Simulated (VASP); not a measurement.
# HoSiI4 (P4/mmm) in VASP: further runs

HoSiI4 is run at these levels: PBE; tasks: single point.

Program: VASP 6.6.1. These are calculated values, not measurements. Logs are shortened: lines on timing, memory, paths and dates and some standing lists are left out, and cuts for length are marked.

## 1. The cell of the first run

The structure is tetragonal, space group P4/mmm (No. 123). The conventional cell has a = 5.309 Å, b = 5.309 Å, c = 7.552 Å, α = 90.00°, β = 90.00°, γ = 90.00°. Within 4.3 Å of Ho (site symmetry 4/mmm) lie 8 I at 3.24 Å. Within 4.3 Å of Si (site symmetry 4/mmm) lie 8 I at 3.28 Å. I (site symmetry 2mm) has 2 Ho at 3.24 Å and 2 Si at 3.28 Å and 6 I at 3.70 to 3.85 Å within 4.3 Å.

The cell was built from a structure type or drawn by symmetry, and may not be a known phase.

## 2. Single point, PBE

Contents of INCAR:

```
SYSTEM = HoSiI4
PREC = Accurate
ENCUT = 500
EDIFF = 1E-6
ISMEAR = 0
SIGMA = 0.2
LREAL = .False.
LASPH = .True.
NELM = 200
ALGO = Normal
ISIF = 2
LWAVE = .False.
LCHARG = .True.
GGA = PE
LELF = .True.
LVHAR = .True.
NBANDS = 30
GGA_COMPAT = .False.
LMAXMIX = 6
```

Contents of KPOINTS:

```
regular mesh
0
Gamma
  3 3 3
  0 0 0
```

Contents of POSCAR:

```
HoSiI4
1.0
    5.3094992052      0.0000000000      0.0000000000
    0.0000000000      5.3094992052      0.0000000000
    0.0000000000      0.0000000000      7.5518244806
Ho Si I
1 1 4
Direct
    0.5000000000      0.5000000000      0.5000000000
    0.0000000000      0.0000000000      0.0000000000
    0.5000000000      0.0000000000      0.7450401292
    0.0000000000      0.5000000000      0.2549598708
    0.5000000000      0.0000000000      0.2549598708
    0.0000000000      0.5000000000      0.7450401292
```

Potentials or basis: VASP PAW PBE potentials, release 64 (Ho_3, Si, I), 4f in core.

Run with:

```sh
> cat potpaw_PBE.64/Ho_3/POTCAR potpaw_PBE.64/Si/POTCAR potpaw_PBE.64/I/POTCAR > POTCAR
> mpirun -np 1 vasp_std > vasp.out
```

OUTCAR:

```text
SYSTEM = HoSiI4
   PREC = Accurate
   ENCUT = 500
   EDIFF = 1E-6
   ISMEAR = 0
   LREAL = .False.
   LASPH = .True.
   NELM = 200
   ISIF = 2
   GGA = PE

 ion  position               nearest neighbor table
   1  0.500  0.500  0.500-   3 3.24   4 3.24   5 3.24   6 3.24   3 3.24   5 3.24   4 3.24   6 3.24

   2  0.000  0.000  0.000-   3 3.28   4 3.28   5 3.28   6 3.28   4 3.28   6 3.28   3 3.28   5 3.28

   3  0.500  0.000  0.745-   1 3.24   1 3.24   2 3.28   2 3.28
   4  0.000  0.500  0.255-   1 3.24   1 3.24   2 3.28   2 3.28
   5  0.500  0.000  0.255-   1 3.24   1 3.24   2 3.28   2 3.28
   6  0.000  0.500  0.745-   1 3.24   1 3.24   2 3.28   2 3.28

  LATTYP: Found a simple tetragonal cell.
 ALAT       =     5.3094992052
 C/A-ratio  =     1.4223233094

  Lattice vectors:

 A1 = (   5.3094992052,   0.0000000000,   0.0000000000)
 A2 = (   0.0000000000,   5.3094992052,   0.0000000000)
 A3 = (   0.0000000000,   0.0000000000,   7.5518244806)

Analysis of symmetry for initial positions (statically):
=====================================================================
 Subroutine PRICEL returns:
 Original cell was already a primitive cell.

 Routine SETGRP: Setting up the symmetry group for a
 simple tetragonal supercell.

 Subroutine GETGRP returns: Found 16 space group operations
 (whereof 16 operations were pure point group operations)
 out of a pool of 16 trial point group operations.

The static configuration has the point symmetry D_4h.

Analysis of symmetry for dynamics (positions and initial velocities):
=====================================================================
 Subroutine PRICEL returns:
 Original cell was already a primitive cell.

 Routine SETGRP: Setting up the symmetry group for a
 simple tetragonal supercell.

 Subroutine GETGRP returns: Found 16 space group operations
 (whereof 16 operations were pure point group operations)
 out of a pool of 16 trial point group operations.

The dynamic configuration has the point symmetry D_4h.

 Subroutine INISYM returns: Found 16 space group operations
 (whereof 16 operations are pure point group operations),
 and found     1 'primitive' translations

----------------------------------------------------------------------------------------

                                     Primitive cell

  volume of cell :     212.8918
[... 78 lines left out ...]
   EDIFF  = 0.1E-05   stopping-criterion for ELM
   LREAL  =      F    real-space projection
   EDIFFG = 0.1E-04   stopping-criterion for IOM
   NSW    =      0    number of steps for IOM
   IBRION =     -1    ionic relax: 0-MD 1-quasi-New 2-CG
   NFREE  =      0    steps in history (QN), initial steepest desc. (CG)
   ISIF   =      2    stress and relaxation
   ISYM   =      2    0-nonsym 1-usesym 2-fastsym
   POTIM  = 0.5000    time-step for ionic-motion
   TEBEG  =    0.0;   TEEND  =   0.0 temperature during run
   PSTRESS=    0.0 pullay stress
   NELECT =      41.0000    total number of electrons
   NUPDOWN=      -1.0000    fix difference up-down
   EMIN   =  10.00;   EMAX   =-10.00  energy-range for DOS
   EFERMI =   0.00;   METHOD = LEGACY
   ISMEAR =     0;   SIGMA  =   0.20  broadening in eV -4-tet -1-fermi 0-gaus
   EFERMI_NEDOS =   21; number of points for ismear=-14 and -15
   IALGO  =     38    algorithm
   IMIX   =      4    mixing-type and parameters
     AMIX     =   0.40;   BMIX     =  1.00
     AMIX_MAG =   1.60;   BMIX_MAG =  1.00
  volume/ion in A,a.u.               =      35.48       239.44
  Fermi-wavevector in a.u.,A,eV,Ry     =   0.945402  1.786550 12.160679  0.893785
  Thomas-Fermi vector in A             =   2.073300
   LORBIT       =      0    0 simple, 1 ext, 2 COOP (PROOUT), +10 PAW based schemes
   GGA     = PE    functional components
   LHFCALC =     F    Hartree Fock is set to
   AEXX    =    0.0000 exact exchange contribution
   IVDW    =     0    specifies the selected vdW correction
   LEPSILON=     F    determine dielectric tensor
   LRPA    =     F    only Hartree local field effects (RPA)
 non-spin polarized calculation
 Gauss-broadening in eV      SIGMA  =   0.20
  energy-cutoff  :      500.00
  volume of cell :      212.89
 maximum number of plane-waves:      5447
 NGX is ok and might be reduce to    40
   NGX = 19   NGY = 19   NGZ = 27

 number of electron      41.0000001 magnetization

 Free energy of the ion-electron system (eV)
  ---------------------------------------------------
  ext. energy  EPLUGINS =         0.00000000
  ---------------------------------------------------
  free energy    TOTEN  =       -18.54529923 eV

  energy without entropy =      -18.46706791  energy(sigma->0) =      -18.50618357

 E-fermi :   5.1936     XC(G=0):  -8.5899

 val. band max:        5.1154794454   @ k =   0.3333   0.3333   0.0000
 cond. band min:       5.2064546963   @ k =   0.0000   0.0000   0.0000
 fundamental gap:      0.0909752509
 Fermi energy:         5.1936382863

 k-point     1 :       0.0000    0.0000    0.0000
  band No.  band energies     occupation
      1     -20.9334      2.00000
      2     -20.8726      2.00000
      3     -20.8726      2.00000
      4      -9.4152      2.00000
      5      -8.7663      2.00000
      6      -8.3288      2.00000
[... 187 lines left out ...]
     29       7.7977      0.00000
     30       9.2781      0.00000

------------------------ aborting loop because EDIFF is reached ----------------------------------------

  FORCE on cell =-STRESS in cart. coord.  units (eV):
  Direction    XX          YY          ZZ          XY          YZ          ZX
  --------------------------------------------------------------------------------------
  -------------------------------------------------------------------------------------
  Total       -0.2065012     -0.2065012      0.1494070      0.0000000      0.0000000     -0.0000000
  in kB       -1.5540827     -1.5540827      1.1244045      0.0000000      0.0000000     -0.0000000
  external PRESSURE =      -0.6612537 kB  Pullay stress =       0.0000000 kB

 VOLUME and BASIS-vectors are now :
 -----------------------------------------------------------------------------
  energy-cutoff  :      500.00
  volume of cell :      212.89
      direct lattice vectors                 reciprocal lattice vectors
     5.309499205  0.000000000  0.000000000     0.188341680  0.000000000  0.000000000
     0.000000000  5.309499205  0.000000000     0.000000000  0.188341680  0.000000000
     0.000000000  0.000000000  7.551824481     0.000000000  0.000000000  0.132418332

 POSITION                                       TOTAL-FORCE (eV/Angst)
 -----------------------------------------------------------------------------------
      2.65475      2.65475      3.77591        -0.000000     -0.000000      0.000000
      0.00000      0.00000      0.00000        -0.000000     -0.000000      0.000000
      2.65475      0.00000      5.62641        -0.000000      0.000000      0.022934
      0.00000      2.65475      1.92541        -0.000000     -0.000000     -0.022934
      2.65475      0.00000      1.92541        -0.000000      0.000000     -0.022934
      0.00000      2.65475      5.62641         0.000000     -0.000000      0.022934
 -----------------------------------------------------------------------------------
    total drift:                                0.000000      0.000000     -0.000000

  FREE ENERGIE OF THE ION-ELECTRON SYSTEM (eV)
  ---------------------------------------------------
  free  energy   TOTEN  =       -18.5452992281 eV

  energy  without entropy=      -18.4670679065  energy(sigma->0) =      -18.50618357
```

stdout:

```text
POSCAR found type information on POSCAR HoSiI
 POSCAR found :  3 types and       6 ions
 scaLAPACK will be used
 LDA part: xc-table for (Slater+PW92), standard interpolation
 POSCAR, INCAR and KPOINTS ok, starting setup
 FFT: planning ... GRIDC
 FFT: planning ... GRID_SOFT
 FFT: planning ... GRID
 WAVECAR not read
 entering main loop
```

Run time: 28 s. Hardware: 1 thread of Intel Xeon 6975P-C (Granite Rapids), shared host; peak memory 0.29 GiB.

What came out:

```yaml
Free_energy: -18.5453 eV
Pressure: -0.1 GPa
Largest_force: 0.023 eV/Å
Band_gap_on_the_k_mesh: zero (an odd number of electrons rules out a gap without spin polarisation)
```

Forces on the atoms (eV/Å):
```
Ho   0.000  0.000  0.000
Si   0.000  0.000  0.000
I    0.000  0.000  0.023
I    0.000  0.000 -0.023
I    0.000  0.000 -0.023
I    0.000  0.000  0.023
```

Levels at points of the mesh, in eV from the Fermi level:
```csv
k point,band 18,band 19,band 20,band 21,band 22,band 23,band 24,band 25
"(0.00, 0.00, 0.00)",-2.35,-2.35,-1.68,-0.13,0.01,0.21,0.21,0.55
```

Caveat: the k points lie up to 0.39 Å⁻¹ apart, too coarse for converged energies and pressures of a metal; spin-orbit coupling is left out, which moves the levels of the heavy elements; the 4f electrons are frozen in the core, so they carry no moment and show no levels; an odd number of electrons without spin polarisation forces a metal; a magnetic or distorted state may lie lower; the run has no spin polarisation. Spin polarisation is off, so any magnetic state and its effect on volume and gap are missing.

## 3. Single point, PBE

This run uses another cell than the first one, of 41.15 Å³/atom.

Contents of INCAR:

```
ALGO     = Normal         # electronic algorithm
EDIFF    = 1E-6           # SCF threshold, eV
ENCUT    = 500            # plane-wave cutoff, eV
GGA      = PE             # functional
GGA_COMPAT= F            
ISIF     = 2              # what is computed and relaxed
ISMEAR   = 0              # smearing method
LASPH    = T              # aspherical terms in the spheres
LCHARG   = T              # write CHGCAR
LELF     = T              # ELF
LMAXMIX  = 6              # l up to which the mixer works
LREAL    = F              # projectors in reciprocal space
LVHAR    = T            
LWAVE    = F              # write WAVECAR
NBANDS   = 30             # bands
NELM     = 200            # most SCF steps
PREC     = Accurate       # precision mode
SIGMA    = 0.2            # smearing width, eV
```

Contents of KPOINTS:

```
k-points
0
Gamma
  3 3 2
```

Contents of POSCAR:

```
HoSiI4
1.0
    5.3267347836      0.0000000000      0.0000000000
    0.0000000000      5.3267347836      0.0000000000
    0.0000000000      0.0000000000      8.7011387539
Ho Si I
1 1 4
Direct
    0.5000000000      0.5000000000      0.0000000000
    0.0000000000      0.0000000000      0.0000000000
    0.0000000000      0.5000000000      0.2109132310
    0.5000000000      0.0000000000      0.2109132310
    0.0000000000      0.5000000000      0.7890867690
    0.5000000000      0.0000000000      0.7890867690
```

Potentials or basis: VASP PAW PBE potentials, release 64 (Ho_3, Si, I), 4f in core.

Run with:

```sh
> cat potpaw_PBE.64/Ho_3/POTCAR potpaw_PBE.64/Si/POTCAR potpaw_PBE.64/I/POTCAR > POTCAR
> mpirun -np 1 vasp_std > vasp.out
```

Run time: 34 s. Hardware: 1 thread of Intel Xeon 6975P-C (Granite Rapids), shared host; peak memory 0.32 GiB.

It converged, with:

| Item | Value |
| --- | --- |
| Free energy | -18.6909 eV |
| Pressure | 0.2 GPa |
| Largest force | 0.026 eV/Å |
| Band gap on the k mesh | zero (an odd number of electrons rules out a gap without spin polarisation) |

Forces on the atoms (eV/Å):
```
Ho   0.000  0.000  0.000
Si   0.000  0.000  0.000
I    0.000  0.000  0.026
I    0.000  0.000  0.026
I    0.000  0.000 -0.026
I    0.000  0.000 -0.026
```

Stress tensor (GPa, compression positive):
```
0.24 0.00 0.00
0.00 0.24 0.00
0.00 0.00 0.13
```

Levels at points of the mesh, in eV from the Fermi level:
```
           k point  band 19  band 20  band 21  band 22  band 23  band 24
(0.00, 0.00, 0.00)    -2.19    -1.86    -0.16     0.17     0.33     0.69
(0.00, 0.00, 0.50)    -2.20    -2.08    -0.25     0.17     0.35     0.76
```

Caveat: the k points lie up to 0.39 Å⁻¹ apart, too coarse for converged energies and pressures of a metal; spin-orbit coupling is left out, which moves the levels of the heavy elements; this functional lacks dispersion, which binds the layers, so the pressure and a relaxed spacing across them are unreliable; the 4f electrons are frozen in the core, so they carry no moment and show no levels; an odd number of electrons without spin polarisation forces a metal; a magnetic or distorted state may lie lower; the run has no spin polarisation.
